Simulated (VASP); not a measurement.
Set up this calculation in VASP 6.6.1, as the native input.

- Task: single point
- Functional: PBE
- Potentials or basis: VASP PAW PBE potentials, release 64 (Si, Ru_pv)
- Cutoff: 520 eV
- k mesh: 4 × 4 × 4
- Occupations: gaussian, width 0.1 eV
- Spin: no spin polarisation
- Dipole correction: no
- Further INCAR settings: ALGO = Normal; EDIFF = 1e-06; NBANDS = 23

The structure of Si4Ru lies in POSCAR:

```
Si4Ru
1.0
    2.9983616380      0.0000000000      0.0000000000
    0.0000000000      2.9983616380      0.0000000000
    0.0000000000      0.0000000000      8.2006544568
Si Ru
4 1
Direct
    0.5000000000      0.5000000000      0.8493797033
    0.5000000000      0.5000000000      0.1506202967
    0.0000000000      0.0000000000      0.3201069568
    0.0000000000      0.0000000000      0.6798930432
    0.5000000000      0.5000000000      0.5000000000
```

The cell was generated, and may not be a known phase.

These files were run (other wordings do the same):

INCAR

```
PREC     = Accurate       # precision mode
ENCUT    = 520            # plane-wave cutoff, eV
EDIFF    = 1E-6           # SCF threshold, eV
ISMEAR   = 0              # smearing method
SIGMA    = 0.1            # smearing width, eV
LREAL    = F              # projectors in reciprocal space
LASPH    = T              # aspherical terms in the spheres
NELM     = 80             # most SCF steps
ALGO     = Normal         # electronic algorithm
ISIF     = 2              # what is computed and relaxed
LWAVE    = F              # write WAVECAR
LCHARG   = T              # write CHGCAR
GGA      = PE             # functional
LELF     = T              # ELF
LVHAR    = T            
NBANDS   = 23             # bands
```

KPOINTS

```
regular mesh
0
Gamma
  4 4 4
```

Potentials or basis: VASP PAW PBE potentials, release 64 (Si, Ru_pv).

The run is started by

```bash
$ cat potpaw_PBE.64/Si/POTCAR potpaw_PBE.64/Ru_pv/POTCAR > POTCAR
$ mpirun -np 1 vasp_std > vasp.out
```

Results of the run:

```json
{
  "Pressure": "-0.1 GPa",
  "Largest force": "0.032 eV/Å",
  "Band gap on the k mesh": "zero (bands 15 and 16 overlap by 2.52 eV)"
}
```

Caveat: the k points lie up to 0.52 Å⁻¹ apart, too coarse for converged energies and pressures of a metal.

Run time: 16 s on 1 thread of AMD EPYC 9R45 96-Core Processor (Zen 5), with other jobs on the host, peak memory 0.16 GiB.
